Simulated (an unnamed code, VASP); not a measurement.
# Two plane-wave programs on Rh

```
CELL_PARAMETERS angstrom
2.83841 0.00000 0.00000
-1.41921 2.45814 0.00000
0.00000 0.00000 3.88450
ATOMIC_POSITIONS crystal
Rh 0.66667 0.33333 0.75000
Rh 0.33333 0.66667 0.25000
```

Alike in both runs: task single point; functional PBEsol; k mesh 30 × 30 × 16; occupations gaussian, width 0.15 eV; no spin polarisation.

|  | VASP | unnamed code |
| --- | --- | --- |
| version | VASP 6.6.1 | unnamed code |
| potentials or method | VASP PAW PBE potentials, release 64 (Rh_pv) | scalar-relativistic, plane waves, PAW |
| plane-wave cutoff (eV) | 520 | 420 |
| valence electrons in the cell | 30 | 34 |

The unnamed code gave:

- gap on the k mesh at the Fermi level (eV): none
- pressure (GPa): 8.7
- traceless stress, the component that is largest in VASP (GPa): 26.48

Q: Which values does VASP return?

A: gap on the k mesh at the Fermi level (eV): none; pressure (GPa): 8.6; traceless stress, the component that is largest in VASP (GPa): 26.46.

VASP's potentials were made for PBE, not for PBEsol. A gap of «none» marks a metal or a gap that the smearing closes. The functional is the same, so the differences come from potentials, cutoffs and numerics. VASP's potentials hold 30 valence electrons a cell and the unnamed code's 34, so a difference there can come from the potentials and not from the codes.

How long it took:

- unnamed code: 5.8 s of wall time on 1 thread of an AMD EPYC 9R45 (Zen 5), started by `dft run input.yaml --threads 1 --pin off --max-ram 2560MiB --backend cpu --events-out ev --progress --plain --runs-dir out`.

Each run was timed once on a shared host, so it is rough. A run may also have computed things that aren't shown. The unnamed code was a development build.
